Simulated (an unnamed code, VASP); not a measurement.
# Two plane-wave programs on P2W

```
CELL_PARAMETERS angstrom
0.00000 3.15644 0.00000
4.23450 -1.57822 0.00000
-0.58651 1.57822 -6.48285
ATOMIC_POSITIONS crystal
P 0.13800 0.25190 0.97590
P 0.86200 0.74810 0.02410
P 0.59880 0.80080 0.60320
P 0.40120 0.19920 0.39680
W 0.84180 0.39010 0.70650
W 0.15820 0.60990 0.29350
```

Alike in both runs: task single point; functional r2SCAN; k mesh 6 × 6 × 6; occupations gaussian, width 0.0464 eV; no spin polarisation.

|  | VASP | unnamed code |
| --- | --- | --- |
| version | VASP 6.6.1 | unnamed code |
| potentials or method | VASP PAW PBE potentials, release 64 (P, W_sv) | PAW plane waves |
| plane-wave cutoff (eV) | 550 | 500 |
| valence electrons in the cell | 48 | 48 |

The unnamed code gave:

```
gap on the k mesh at the Fermi level (eV)                     : none
pressure (GPa)                                                : 3.4
traceless stress, the component that is largest in VASP (GPa) : -1.29
rms of the force components (eV/Å)                            : 0.090
```

Task: Which values does VASP return?

Result: gap on the k mesh at the Fermi level (eV): none; pressure (GPa): 3.4; traceless stress, the component that is largest in VASP (GPa): -1.56; rms of the force components (eV/Å): 0.093.

VASP's potentials were made for PBE, not for r2SCAN. Atom by atom the forces differ by 0.027 eV/Å (rms over components). A gap of «none» marks a metal or a gap that the smearing closes.

The k mesh is coarse, so the values compare programs but aren't converged. Spin-orbit coupling is off throughout.

Run times:

- unnamed code: 26 s of wall time on 1 thread of an Arm Neoverse V1, started by `dft run input.yaml --threads 1 --pin off --max-ram 2560MiB --backend cpu --events-out ev --progress --plain --runs-dir out`.

Each time is that of a single run on a shared host, so it is rough. A run may also have computed things that aren't shown. The unnamed code was a development build. These times show the scale of the cost.
